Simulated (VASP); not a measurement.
# AlCd2O (Cmmm) in VASP: single point with PBE

Aim: the single point of AlCd2O with PBE.

Everything below comes from runs of VASP 6.6.1. Logs are shortened: lines on timing, memory, paths and dates and some standing lists are left out, and cuts for length are marked.

### Step 1. The cell of the first run

The structure is orthorhombic, space group Cmmm (No. 65). The conventional cell has a = 4.737 Å, b = 6.907 Å, c = 4.578 Å, α = 90.00°, β = 90.00°, γ = 90.00°. Al (site symmetry mmm) has 2 O at 2.37 Å and 4 Cd at 2.66 Å within 3.1 Å. Within 3.3 Å of Cd (site symmetry m2m) lie 3 Cd at 2.49 to 2.69 Å and 2 Al at 2.66 Å and 2 O at 3.11 Å. O (site symmetry mmm) has 2 Al at 2.37 Å and 4 Cd at 3.11 Å within 3.2 Å.

The cell was generated, and may not be a known phase.

### Step 2. Single point, PBE, collinear spin, ferromagnetic start

File INCAR:

```
PREC = Accurate
ENCUT = 700
EDIFF = 1E-6
ISMEAR = 0
SIGMA = 0.1
LREAL = False
LASPH = True
NELM = 200
ALGO = Normal
ISIF = 2
LWAVE = False
LCHARG = False
ISPIN = 2
MAGMOM = 0 0 0 1
LORBIT = 11
GGA = PE
NBANDS = 36
GGA_COMPAT = False
```

File KPOINTS:

```
Automatic mesh
0
Gamma
  4 4 4
```

File POSCAR:

```
AlCd2O
1.0
    2.3685575300     -3.4535621700      0.0000000000
    2.3685575300      3.4535621700      0.0000000000
    0.0000000000      0.0000000000      4.5777688500
Al Cd O
1 2 1
Direct
    0.5000000000      0.5000000000      0.0000000000
    0.6950567500      0.3049432500      0.5000000000
    0.3049432500      0.6950567500      0.5000000000
    0.0000000000      0.0000000000      0.0000000000
```

Potentials or basis: VASP PAW PBE potentials, release 64 (Al, Cd_sv_GW, O).

Launch:

```
> cat potpaw_PBE.64/Al/POTCAR potpaw_PBE.64/Cd_sv_GW/POTCAR potpaw_PBE.64/O/POTCAR > POTCAR
> mpirun -np 1 vasp_std > vasp.out
```

OUTCAR:

```text
PREC = Accurate
   ENCUT = 700
   EDIFF = 1E-6
   ISMEAR = 0
   LREAL = False
   LASPH = True
   NELM = 200
   ISIF = 2
   ISPIN = 2
   LORBIT = 11
   GGA = PE

 ion  position               nearest neighbor table
   1  0.500  0.500  0.000-   4 2.37   4 2.37   2 2.66   2 2.66   3 2.66   3 2.66
   2  0.695  0.305  0.500-   3 2.49   3 2.49   1 2.66   1 2.66
   3  0.305  0.695  0.500-   2 2.49   2 2.49   1 2.66   1 2.66
   4  0.000  0.000  0.000-   1 2.37   1 2.37

  LATTYP: Found a base centered orthorhombic cell.
 ALAT       =     4.7371150600
 B/A-ratio  =     1.4580866735
 C/A-ratio  =     0.9663621829

  Lattice vectors:

 A1 = (   2.3685575300,  -3.4535621700,   0.0000000000)
 A2 = (   2.3685575300,   3.4535621700,   0.0000000000)
 A3 = (   0.0000000000,   0.0000000000,   4.5777688500)

Analysis of symmetry for initial positions (statically):
=====================================================================
 Subroutine PRICEL returns:
 Original cell was already a primitive cell.

 Routine SETGRP: Setting up the symmetry group for a
 base centered orthorhombic supercell.

 Subroutine GETGRP returns: Found  8 space group operations
 (whereof  8 operations were pure point group operations)
 out of a pool of  8 trial point group operations.

The static configuration has the point symmetry D_2h.

Analysis of symmetry for dynamics (positions and initial velocities):
=====================================================================
 Subroutine PRICEL returns:
 Original cell was already a primitive cell.

 Routine SETGRP: Setting up the symmetry group for a
 base centered orthorhombic supercell.

 Subroutine GETGRP returns: Found  8 space group operations
 (whereof  8 operations were pure point group operations)
 out of a pool of  8 trial point group operations.

The dynamic configuration has the point symmetry D_2h.

Analysis of structural, dynamic, and magnetic symmetry:
=====================================================================
 Subroutine PRICEL returns:
 Original cell was already a primitive cell.

 Routine SETGRP: Setting up the symmetry group for a
 base centered orthorhombic supercell.

 Subroutine GETGRP returns: Found  8 space group operations
 (whereof  8 operations were pure point group operations)
 out of a pool of  8 trial point group operations.

The overall configuration has the point symmetry D_2h.

 Subroutine INISYM returns: Found  8 space group operations
 (whereof  8 operations are pure point group operations),
 and found     1 'primitive' translations

----------------------------------------------------------------------------------------

                                     Primitive cell

  volume of cell :      74.8919

  direct lattice vectors                    reciprocal lattice vectors
     2.368557530 -3.453562170  0.000000000     0.211098947 -0.144778051  0.000000000
     2.368557530  3.453562170  0.000000000     0.211098947  0.144778051  0.000000000
     0.000000000  0.000000000  4.577768850     0.000000000  0.000000000  0.218447028

  length of vectors
     4.187738821  4.187738821  4.577768850     0.255975486  0.255975486  0.218447028

  position of ions in fractional coordinates (direct lattice)
     0.500000000  0.500000000  0.000000000
     0.695056750  0.304943250  0.500000000
     0.304943250  0.695056750  0.500000000
     0.000000000  0.000000000  0.000000000

  ion indices of the primitive-cell ions
   primitive index   ion index
                 1           1
                 2           2
                 3           3
                 4           4

----------------------------------------------------------------------------------------

 KPOINTS: Automatic mesh

Automatic generation of k-mesh.
 Grid dimensions read from file:
 generate k-points for:    4    4    4

 Generating k-lattice:

  Cartesian coordinates                     Fractional coordinates (reciprocal lattice)
     0.052774737 -0.036194513  0.000000000     0.250000000  0.000000000  0.000000000
     0.052774737  0.036194513  0.000000000     0.000000000  0.250000000  0.000000000
     0.000000000  0.000000000  0.054611757     0.000000000  0.000000000  0.250000000

  Length of vectors
     0.063993871  0.063993871  0.054611757

  Shift w.r.t. Gamma in fractional coordinates (k-lattice)
     0.000000000  0.000000000  0.000000000

 Subroutine IBZKPT returns following result:
 ===========================================

 Found     21 irreducible k-points:

 Following reciprocal coordinates:
            Coordinates               Weight
  0.000000  0.000000  0.000000      1.000000
  0.250000 -0.000000  0.000000      4.000000
  0.500000 -0.000000  0.000000      2.000000
  0.250000  0.250000  0.000000      2.000000
  0.500000  0.250000  0.000000      4.000000
 -0.250000  0.250000  0.000000      2.000000
[... 13 lines left out ...]
 -0.250000  0.250000  0.500000      2.000000
  0.500000  0.500000  0.500000      1.000000
   k-points           NKPTS =     21   k-points in BZ     NKDIM =     21   number of bands    NBANDS=     36
   number of dos      NEDOS =    301   number of ions     NIONS =      4
   total plane-waves  NPLWV =  51840
   dimension x,y,z NGX =    36 NGY =   36 NGZ =   40
   dimension x,y,z NGXF=    72 NGYF=   72 NGZF=   80
   ions per type =               1   2   1
   NGX,Y,Z   is equivalent  to a cutoff of  14.29, 14.29, 14.53 a.u.
   NGXF,Y,Z  is equivalent  to a cutoff of  28.58, 28.58, 29.05 a.u.
 SYSTEM =  unknown system
   PREC   = accura    normal or accurate (medium, high low for compatibility)
   ISTART =      0    job   : 0-new  1-cont  2-samecut
   ICHARG =      2    charge: 1-file 2-atom 10-const
   ISPIN  =      2    spin polarized calculation?
   LNONCOLLINEAR =      F non collinear calculations
   LSORBIT =      F    spin-orbit coupling
   LASPH  =      T    aspherical Exc in radial PAW
   ENCUT  =  700.0 eV  51.45 Ry    7.17 a.u.   9.03  9.03  9.88*2*pi/ulx,y,z
   NELM   =    200;   NELMIN=  2; NELMDL= -5     # of ELM steps
   EDIFF  = 0.1E-05   stopping-criterion for ELM
   LREAL  =      F    real-space projection
   EDIFFG = 0.1E-04   stopping-criterion for IOM
   NSW    =      0    number of steps for IOM
   IBRION =     -1    ionic relax: 0-MD 1-quasi-New 2-CG
   NFREE  =      0    steps in history (QN), initial steepest desc. (CG)
   ISIF   =      2    stress and relaxation
   ISYM   =      2    0-nonsym 1-usesym 2-fastsym
   POTIM  = 0.5000    time-step for ionic-motion
   TEBEG  =    0.0;   TEEND  =   0.0 temperature during run
   PSTRESS=    0.0 pullay stress
   NELECT =      49.0000    total number of electrons
   NUPDOWN=      -1.0000    fix difference up-down
   EMIN   =  10.00;   EMAX   =-10.00  energy-range for DOS
   EFERMI =   0.00;   METHOD = LEGACY
   ISMEAR =     0;   SIGMA  =   0.10  broadening in eV -4-tet -1-fermi 0-gaus
   EFERMI_NEDOS =   21; number of points for ismear=-14 and -15
   IALGO  =     38    algorithm
   IMIX   =      4    mixing-type and parameters
     AMIX     =   0.40;   BMIX     =  1.00
     AMIX_MAG =   1.60;   BMIX_MAG =  1.00
  volume/ion in A,a.u.               =      18.72       126.35
  Fermi-wavevector in a.u.,A,eV,Ry     =   1.421222  2.685720 27.482015  2.019871
  Thomas-Fermi vector in A             =   2.542054
   LORBIT       =     11    0 simple, 1 ext, 2 COOP (PROOUT), +10 PAW based schemes
   GGA     = PE    functional components
   LHFCALC =     F    Hartree Fock is set to
   AEXX    =    0.0000 exact exchange contribution
   IVDW    =     0    specifies the selected vdW correction
   LEPSILON=     F    determine dielectric tensor
   LRPA    =     F    only Hartree local field effects (RPA)
 spin polarized calculation
 Gauss-broadening in eV      SIGMA  =   0.10
  energy-cutoff  :      700.00
  volume of cell :       74.89
 maximum number of plane-waves:      3170
   NGX = 19   NGY = 19   NGZ = 19

 number of electron      49.0000010 magnetization      -0.0003078

 number of electron      49.0000010 magnetization       0.0000218

 Free energy of the ion-electron system (eV)
  ---------------------------------------------------
  ext. energy  EPLUGINS =         0.00000000
  ---------------------------------------------------
  free energy    TOTEN  =        -9.11592541 eV

  energy without entropy =       -9.10911298  energy(sigma->0) =       -9.11251920

 E-fermi :   5.0248     XC(G=0): -10.3713

 val. band max:        4.9776669974   @ k =   0.5000  -0.0000   0.5000
 cond. band min:       5.0904667200   @ k =   0.5000  -0.0000   0.5000
 fundamental gap:      0.1127997226
 Fermi energy:         5.0248189102

 spin component 1

 k-point     1 :       0.0000    0.0000    0.0000
  band No.  band energies     occupation
      1     -98.3198      1.00000
      2     -98.2857      1.00000
      3     -59.5382      1.00000
      4     -59.3492      1.00000
      5     -59.3366      1.00000
      6     -59.3036      1.00000
[... 28 lines left out ...]
     35      15.4082      0.00000
     36      16.5581      0.00000
[... 748 lines left out ...]
      5     -59.3311      1.00000
      6     -59.3091      1.00000
[... 28 lines left out ...]
     35      17.4331      0.00000
     36      17.7207      0.00000
 Fermi energy:         5.0248189102

 spin component 2

 k-point     1 :       0.0000    0.0000    0.0000
  band No.  band energies     occupation
      1     -98.3198      1.00000
      2     -98.2858      1.00000
      3     -59.5382      1.00000
      4     -59.3492      1.00000
      5     -59.3366      1.00000
      6     -59.3036      1.00000
[... 28 lines left out ...]
     35      15.4081      0.00000
     36      16.5013      0.00000
[... 749 lines left out ...]
      6     -59.3091      1.00000
[... 28 lines left out ...]
     35      17.4330      0.00000
     36      17.7207      0.00000

------------------------ aborting loop because EDIFF is reached ----------------------------------------

  FORCE on cell =-STRESS in cart. coord.  units (eV):
  Direction    XX          YY          ZZ          XY          YZ          ZX
  --------------------------------------------------------------------------------------
  -------------------------------------------------------------------------------------
  Total        2.7667406      4.3540648      3.1260992     -0.0000000      0.0000000      0.0000000
  in kB       59.1894017     93.1473283     66.8772286     -0.0000000      0.0000000      0.0000000
  external PRESSURE =      73.0713195 kB  Pullay stress =       0.0000000 kB

 VOLUME and BASIS-vectors are now :
 -----------------------------------------------------------------------------
  energy-cutoff  :      700.00
  volume of cell :       74.89
      direct lattice vectors                 reciprocal lattice vectors
     2.368557530 -3.453562170  0.000000000     0.211098947 -0.144778051  0.000000000
     2.368557530  3.453562170  0.000000000     0.211098947  0.144778051  0.000000000
     0.000000000  0.000000000  4.577768850     0.000000000  0.000000000  0.218447028

 POSITION                                       TOTAL-FORCE (eV/Angst)
 -----------------------------------------------------------------------------------
      2.36856      0.00000      0.00000         0.000000     -0.000000     -0.000000
      2.36856     -1.34728      2.28888         0.000000     -0.662884      0.000000
      2.36856      1.34728      2.28888         0.000000      0.662884     -0.000000
      0.00000      0.00000      0.00000        -0.000000      0.000000     -0.000000
 -----------------------------------------------------------------------------------
    total drift:                                0.000000     -0.000000      0.000000

  FREE ENERGIE OF THE ION-ELECTRON SYSTEM (eV)
  ---------------------------------------------------
  free  energy   TOTEN  =        -9.1159254137 eV

  energy  without entropy=       -9.1091129809  energy(sigma->0) =       -9.11251920

 total charge

# of ion       s       p       d       f       tot
--------------------------------------------------
    1        0.475   0.239   0.000   0.000   0.714
    2        2.440   6.227   9.111   0.006  17.784
    3        2.440   6.227   9.111   0.006  17.784
    4        1.588   3.195   0.000   0.000   4.784
--------------------------------------------------
tot          6.943  15.888  18.222   0.013  41.067

 magnetization (x)

# of ion       s       p       d       f       tot
--------------------------------------------------
    1        0.000  -0.000   0.000   0.000  -0.000
    2        0.000   0.000   0.000  -0.000   0.000
    3        0.000   0.000   0.000  -0.000   0.000
    4       -0.000   0.000   0.000   0.000   0.000
--------------------------------------------------
tot          0.000   0.000   0.000  -0.000   0.000
```

Run time: 3.5 min. Hardware: 1 thread of Intel Xeon Platinum 8259CL at 2.50GHz (Skylake/Cascade Lake), shared host; peak memory 0.35 GiB.

Results:

- Free energy: -9.1159 eV
- Pressure: 7.3 GPa
- Largest force: 0.663 eV/Å
- Net moment: 0.00 μB per cell
- Valence electrons inside the program's atomic spheres: Al 0.71; Cd 17.78; O 4.78

Forces in eV/Å, atoms in the order of the input:
```
Al   0.000  0.000  0.000
Cd   0.000 -0.663  0.000
Cd   0.000  0.663  0.000
O    0.000  0.000  0.000
```

Stress tensor (GPa, compression positive):
```
5.92 0.00 0.00
0.00 9.31 0.00
0.00 0.00 6.69
```

Caveat: the k points lie up to 0.40 Å⁻¹ apart.
